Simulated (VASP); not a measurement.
# Ta3Se: single point with r2SCAN

Crystal: Ta3Se.

```
Ta Se
1.0
     6.05752    0.00000    0.00000
    -3.02876    5.24597    0.00000
     0.00000    0.00000    4.86209
Ta Se
6 2
Cartesian
  3.0288 3.4938 1.2155
  -1.5114 4.3699 3.6466
  1.5174 0.8761 1.2155
  0.0000 1.7522 3.6466
  4.5401 0.8761 1.2155
  1.5114 4.3699 3.6466
  0.0000 3.4973 1.2155
  3.0288 1.7487 3.6466
```

- Program: VASP 6.6.1
- Task: single point
- Functional: r2SCAN
- Potentials or basis: VASP PAW PBE potentials, release 64 (Ta_pv, Se)
- Cutoff: 550 eV
- k mesh: 3 × 3 × 4
- Occupations: gaussian, width 0.1 eV
- Spin: no spin polarisation
- Dipole correction: no
- Further INCAR settings: ALGO = Normal; EDIFF = 1e-06; NBANDS = 49

```yaml
Pressure: -14.1 GPa
Largest_force: 1.294 eV/Å
Band_gap_on_the_k_mesh: zero (bands 39 and 40 overlap by 0.66 eV)
```

Forces on the atoms (eV/Å):
```
Ta   0.000  1.294  0.000
Ta  -1.121  0.647  0.000
Ta  -1.121 -0.647  0.000
Ta   0.000 -1.294  0.000
Ta   1.121 -0.647  0.000
Ta   1.121  0.647  0.000
Se   0.000  0.000  0.000
Se   0.000  0.000  0.000
```

Stress tensor (GPa, compression positive):
```
-16.90   0.00   0.00
  0.00 -16.90   0.00
  0.00   0.00  -8.42
```

Levels at points of the mesh, in eV from the Fermi level:
| k point | band 35 | band 36 | band 37 | band 38 | band 39 | band 40 | band 41 | band 42 | band 43 | band 44 |
| --- | --- | --- | --- | --- | --- | --- | --- | --- | --- | --- |
| (0.00, 0.00, 0.00) | -1.90 | -1.90 | -0.27 | -0.01 | -0.01 | 0.50 | 0.55 | 1.13 | 1.13 | 2.37 |
| (0.00, 0.00, 0.50) | -1.36 | -1.36 | -1.36 | -1.36 | -0.12 | -0.12 | 1.62 | 1.62 | 1.62 | 1.62 |

Run time: 6.6 min on 1 thread of Oxide Virtual Turin-like Processor (shared host), peak memory 0.31 GiB.

Caveat: the k points lie up to 0.40 Å⁻¹ apart, too coarse for converged energies and pressures of a metal; the PAW data sets were made with another functional, which shifts forces and pressure a little; spin-orbit coupling is left out, which moves the levels of the heavy elements.
